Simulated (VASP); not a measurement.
# CoSi (P2_13) in VASP: single point with PBEsol

Aim: the single point of CoSi with PBEsol.

Program: VASP 6.6.1. These are calculated values, not measurements. Logs are shortened: lines on timing, memory, paths and dates and some standing lists are left out, and cuts for length are marked.

## 1. The cell of the first run

The structure is cubic, space group P2_13 (No. 198). Conventional cell: a = 4.386 Å, b = 4.386 Å, c = 4.386 Å, α = 90.00°, β = 90.00°, γ = 90.00°. Co (site symmetry 3) has 7 Si at 2.30 to 2.40 Å and 6 Co at 2.70 Å within 3.0 Å. Within 3.0 Å of Si (site symmetry 3) lie 7 Co at 2.30 to 2.40 Å and 6 Si at 2.71 Å.

## 2. Single point, PBEsol

The input, INCAR:

```
SYSTEM = CoSi
PREC = Accurate ; ENCUT = 600
EDIFF = 1E-6 ; ISMEAR = 0
SIGMA = 0.1 ; LREAL = .FALSE.
LASPH = .TRUE. ; NELM = 120
ALGO = Normal ; ISIF = 2
LWAVE = .FALSE. ; LCHARG = .TRUE.
GGA = PS ; LELF = .TRUE.
LVHAR = .TRUE. ; NBANDS = 36
GGA_COMPAT = .FALSE.
```

The input, KPOINTS:

```
regular mesh
0
G
  8 8 8
  0 0 0
```

The input, POSCAR:

```
CoSi
1.0
    4.3859705495      0.0000000000      0.0000000000
    0.0000000000      4.3859705495      0.0000000000
    0.0000000000      0.0000000000      4.3859705495
Co Si
4 4
Direct
    0.8544031712      0.6455968288      0.3544031712
    0.6455968288      0.3544031712      0.8544031712
    0.3544031712      0.8544031712      0.6455968288
    0.1455968288      0.1455968288      0.1455968288
    0.1567018426      0.3432981574      0.6567018426
    0.3432981574      0.6567018426      0.1567018426
    0.6567018426      0.1567018426      0.3432981574
    0.8432981574      0.8432981574      0.8432981574
```

Potentials or basis: VASP PAW PBE potentials, release 64 (Co, Si).

The run is started by

```console
$ cat potpaw_PBE.64/Co/POTCAR potpaw_PBE.64/Si/POTCAR > POTCAR
$ mpirun -np 1 vasp_std > vasp.out
```

OUTCAR:

```text
SYSTEM = CoSi
   PREC = Accurate
   ENCUT = 600
   EDIFF = 1E-6
   ISMEAR = 0
   LREAL = .FALSE.
   LASPH = .TRUE.
   NELM = 120
   ISIF = 2
   GGA = PS

 ion  position               nearest neighbor table
   1  0.854  0.646  0.354-   5 2.30   6 2.31   7 2.31   8 2.31   7 2.40   8 2.40   6 2.40   2 2.70
                             2 2.70   3 2.70   4 2.70   3 2.70   4 2.70
   2  0.646  0.354  0.854-   6 2.30   5 2.31   7 2.31   8 2.31   5 2.40   7 2.40   8 2.40   1 2.70
                             1 2.70   3 2.70   3 2.70   4 2.70   4 2.70
   3  0.354  0.854  0.646-   7 2.30   6 2.31   5 2.31   8 2.31   6 2.40   5 2.40   8 2.40   1 2.70
                             4 2.70   2 2.70   2 2.70   1 2.70   4 2.70
   4  0.146  0.146  0.146-   8 2.30   6 2.31   7 2.31   5 2.31   6 2.40   5 2.40   7 2.40   2 2.70
                             3 2.70   1 2.70   3 2.70   1 2.70   2 2.70
   5  0.157  0.343  0.657-   1 2.30   2 2.31   3 2.31   4 2.31   3 2.40   4 2.40   2 2.40   8 2.71
                             6 2.71   6 2.71   8 2.71   7 2.71   7 2.71
   6  0.343  0.657  0.157-   2 2.30   1 2.31   3 2.31   4 2.31   1 2.40   3 2.40   4 2.40   8 2.71
                             5 2.71   5 2.71   7 2.71   7 2.71   8 2.71
   7  0.657  0.157  0.343-   3 2.30   2 2.31   1 2.31   4 2.31   2 2.40   1 2.40   4 2.40   8 2.71
                             8 2.71   5 2.71   6 2.71   6 2.71   5 2.71
   8  0.843  0.843  0.843-   4 2.30   2 2.31   3 2.31   1 2.31   2 2.40   1 2.40   3 2.40   5 2.71
                             6 2.71   7 2.71   7 2.71   5 2.71   6 2.71

  LATTYP: Found a simple cubic cell.
 ALAT       =     4.3859705495

  Lattice vectors:

 A1 = (   4.3859705495,   0.0000000000,   0.0000000000)
 A2 = (   0.0000000000,   4.3859705495,   0.0000000000)
 A3 = (   0.0000000000,   0.0000000000,   4.3859705495)

Analysis of symmetry for initial positions (statically):
=====================================================================
 Subroutine PRICEL returns:
 Original cell was already a primitive cell.

 Routine SETGRP: Setting up the symmetry group for a
 simple cubic supercell.

 Subroutine GETGRP returns: Found 12 space group operations
 (whereof  3 operations were pure point group operations)
 out of a pool of 48 trial point group operations.

The static configuration has the point symmetry C_3 .
 The point group associated with its full space group is T   .

Analysis of symmetry for dynamics (positions and initial velocities):
=====================================================================
 Subroutine PRICEL returns:
 Original cell was already a primitive cell.

 Routine SETGRP: Setting up the symmetry group for a
 simple cubic supercell.

 Subroutine GETGRP returns: Found 12 space group operations
 (whereof  3 operations were pure point group operations)
 out of a pool of 48 trial point group operations.
[... 120 lines left out ...]
   ISIF   =      2    stress and relaxation
   ISYM   =      2    0-nonsym 1-usesym 2-fastsym
   POTIM  = 0.5000    time-step for ionic-motion
   TEBEG  =    0.0;   TEEND  =   0.0 temperature during run
   PSTRESS=    0.0 pullay stress
   NELECT =      52.0000    total number of electrons
   NUPDOWN=      -1.0000    fix difference up-down
   EMIN   =  10.00;   EMAX   =-10.00  energy-range for DOS
   EFERMI =   0.00;   METHOD = LEGACY
   ISMEAR =     0;   SIGMA  =   0.10  broadening in eV -4-tet -1-fermi 0-gaus
   EFERMI_NEDOS =   21; number of points for ismear=-14 and -15
   IALGO  =     38    algorithm
   IMIX   =      4    mixing-type and parameters
     AMIX     =   0.40;   BMIX     =  1.00
     AMIX_MAG =   1.60;   BMIX_MAG =  1.00
  volume/ion in A,a.u.               =      10.55        71.17
  Fermi-wavevector in a.u.,A,eV,Ry     =   1.393190  2.632747 26.408600  1.940977
  Thomas-Fermi vector in A             =   2.516860
   LORBIT       =      0    0 simple, 1 ext, 2 COOP (PROOUT), +10 PAW based schemes
   GGA     = PS    functional components
   LHFCALC =     F    Hartree Fock is set to
   AEXX    =    0.0000 exact exchange contribution
   IVDW    =     0    specifies the selected vdW correction
   LEPSILON=     F    determine dielectric tensor
   LRPA    =     F    only Hartree local field effects (RPA)
 non-spin polarized calculation
 Gauss-broadening in eV      SIGMA  =   0.10
  energy-cutoff  :      600.00
  volume of cell :       84.37
 maximum number of plane-waves:      2841
   NGX = 17   NGY = 17   NGZ = 17

 number of electron      51.9999988 magnetization

 Free energy of the ion-electron system (eV)
  ---------------------------------------------------
  ext. energy  EPLUGINS =         0.00000000
  ---------------------------------------------------
  free energy    TOTEN  =       -59.82682234 eV

  energy without entropy =      -59.82046603  energy(sigma->0) =      -59.82364419

 E-fermi :  12.4834     XC(G=0): -13.1288

 val. band max:       12.4664270132   @ k =   0.5000   0.5000   0.3750
 cond. band min:      12.6112021349   @ k =   0.3750   0.3750   0.3750
 fundamental gap:      0.1447751217
 Fermi energy:        12.4834404303

 k-point     1 :       0.0000    0.0000    0.0000
  band No.  band energies     occupation
      1      -1.4558      2.00000
      2       4.1571      2.00000
      3       4.1571      2.00000
      4       4.1571      2.00000
      5       6.8337      2.00000
      6       6.8337      2.00000
[... 925 lines left out ...]
     35      17.4162      0.00000
     36      18.3052      0.00000

 [... further k-points ...]
[... 5 lines left out ...]
  --------------------------------------------------------------------------------------
  -------------------------------------------------------------------------------------
  Total        0.0620488      0.0620488      0.0620488      0.0000000     -0.0000000      0.0000000
  in kB        1.1782751      1.1782751      1.1782751      0.0000000     -0.0000000      0.0000000
  external PRESSURE =       1.1782751 kB  Pullay stress =       0.0000000 kB

 VOLUME and BASIS-vectors are now :
 -----------------------------------------------------------------------------
  energy-cutoff  :      600.00
  volume of cell :       84.37
      direct lattice vectors                 reciprocal lattice vectors
     4.385970549  0.000000000  0.000000000     0.227999707  0.000000000  0.000000000
     0.000000000  4.385970549  0.000000000     0.000000000  0.227999707  0.000000000
     0.000000000  0.000000000  4.385970549     0.000000000  0.000000000  0.227999707

 POSITION                                       TOTAL-FORCE (eV/Angst)
 -----------------------------------------------------------------------------------
      3.74739      2.83157      1.55440        -0.006531      0.006531     -0.006531
      2.83157      1.55440      3.74739         0.006531     -0.006531     -0.006531
      1.55440      3.74739      2.83157        -0.006531     -0.006531      0.006531
      0.63858      0.63858      0.63858         0.006531      0.006531      0.006531
      0.68729      1.50570      2.88027        -0.001311      0.001311     -0.001311
      1.50570      2.88027      0.68729         0.001311     -0.001311     -0.001311
      2.88027      0.68729      1.50570        -0.001311     -0.001311      0.001311
      3.69868      3.69868      3.69868         0.001311      0.001311      0.001311
 -----------------------------------------------------------------------------------
    total drift:                                0.000000      0.000000      0.000000

  FREE ENERGIE OF THE ION-ELECTRON SYSTEM (eV)
  ---------------------------------------------------
  free  energy   TOTEN  =       -59.8268223447 eV

  energy  without entropy=      -59.8204660258  energy(sigma->0) =      -59.82364419
```

OSZICAR:

```text
N       E                     dE             d eps       ncg     rms          rms(c)
DAV:   1     0.377643335347E+03    0.37764E+03   -0.24239E+04  3240   0.187E+03
DAV:   2    -0.331084230480E+02   -0.41075E+03   -0.39235E+03  3240   0.386E+02
DAV:   3    -0.651143238900E+02   -0.32006E+02   -0.30423E+02  3520   0.130E+02
DAV:   4    -0.664463342700E+02   -0.13320E+01   -0.13160E+01  4148   0.239E+01
DAV:   5    -0.664956025100E+02   -0.49268E-01   -0.49231E-01  4208   0.445E+00    0.299E+01
DAV:   6    -0.721762677936E+02   -0.56807E+01   -0.11947E+02  4244   0.140E+02    0.275E+01
DAV:   7    -0.598021611885E+02    0.12374E+02   -0.50828E+01  3740   0.101E+02    0.782E+00
DAV:   8    -0.599348473977E+02   -0.13269E+00   -0.42515E+00  3620   0.109E+01    0.297E+00
DAV:   9    -0.598329067067E+02    0.10194E+00   -0.25448E-01  4672   0.612E+00    0.954E-01
DAV:  10    -0.598281569442E+02    0.47498E-02   -0.18302E-02  3784   0.893E-01    0.325E-01
DAV:  11    -0.598268734364E+02    0.12835E-02   -0.21926E-03  5292   0.510E-01    0.108E-01
DAV:  12    -0.598268238059E+02    0.49630E-04   -0.22561E-04  4532   0.144E-01    0.332E-02
DAV:  13    -0.598268254233E+02   -0.16174E-05   -0.42937E-05  4880   0.381E-02    0.267E-02
DAV:  14    -0.598268222947E+02    0.31286E-05   -0.11370E-05  4340   0.285E-02    0.206E-03
DAV:  15    -0.598268223447E+02   -0.50032E-07   -0.57413E-07  1840   0.658E-03
   1 F= -.59826822E+02 E0= -.59823644E+02  d E =-.635632E-02
```

Wall time 2.4 min (1 thread of Intel Xeon (Emerald Rapids), shared host); peak memory 0.28 GiB.

What came out:

| Quantity | Value |
| --- | --- |
| Free energy | -59.8268 eV |
| Pressure | 0.1 GPa |
| Largest force | 0.011 eV/Å |
| Band gap on the k mesh | zero (bands 26 and 27 overlap by 0.23 eV) |

Forces on the atoms (eV/Å):
```
Co  -0.007  0.007 -0.007
Co   0.007 -0.007 -0.007
Co  -0.007 -0.007  0.007
Co   0.007  0.007  0.007
Si  -0.001  0.001 -0.001
Si   0.001 -0.001 -0.001
Si  -0.001 -0.001  0.001
Si   0.001  0.001  0.001
```

Caveat: the PAW data sets were made with another functional, which shifts forces and pressure a little. Spin polarisation is off, so any magnetic state and its effect on volume and gap are missing.

The gap in the log of VASP goes by the Fermi energy; the results here count the filled bands.